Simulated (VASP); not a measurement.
A run of VASP 6.6.1 is set up as follows.

File INCAR:

```
SYSTEM = F
ALGO     = Normal         ! electronic algorithm
EDIFF    = 1E-7           ! SCF threshold, eV
ENCUT    = 520            ! plane-wave cutoff, eV
GGA      = PE             ! functional
ISIF     = 2              ! what is computed and relaxed
ISMEAR   = 0              ! smearing method
IVDW     = 12             ! dispersion correction
LASPH    = .TRUE.         ! aspherical terms in the spheres
LCHARG   = .FALSE.        ! write CHGCAR
LREAL    = .FALSE.        ! projectors in reciprocal space
LWAVE    = .FALSE.        ! write WAVECAR
NBANDS   = 22             ! bands
NELM     = 80             ! most SCF steps
PREC     = Accurate       ! precision mode
SIGMA    = 0.05           ! smearing width, eV
```

The input KPOINTS:

```
k-points
0
G
  8 8 4
  0 0 0
```

Contents of POSCAR:

```
F
1.0
    2.9439803403     -1.8711787315      0.3106868837
    2.9439803403      1.8711787315      0.3106868837
   -0.8733179571      0.0000000000      7.0481604674
F
4
Direct
    0.9138648456      0.5855481450      0.1022680550
    0.4144518550      0.0861351544      0.3977319450
    0.0861351544      0.4144518550      0.8977319450
    0.5855481450      0.9138648456      0.6022680550
```

Potentials or basis: VASP PAW PBE potentials, release 64 (F).

Command:

```console
$ cat potpaw_PBE.64/F/POTCAR > POTCAR
$ mpirun -np 1 vasp_std > vasp.out
```

(1) Predict the pressure.

(2) Estimate the band gap on the k mesh.

## Answers

(1) -7.9 GPa.

(2) 1.45 eV.

Caveat: the cell differs from its parent crystal (atoms shifted along a free coordinate); the stress differs along the axes, from -18 to -1 GPa; forces of over 1 eV/Å act on the atoms, so gaps and moduli don't describe the material at rest.

Run time: the PBE+D3(BJ) single point behind this (4 atoms in its input) took 66 s of wall time on one MPI rank of Intel Xeon 6975P-C (Granite Rapids). The host was shared with other jobs.
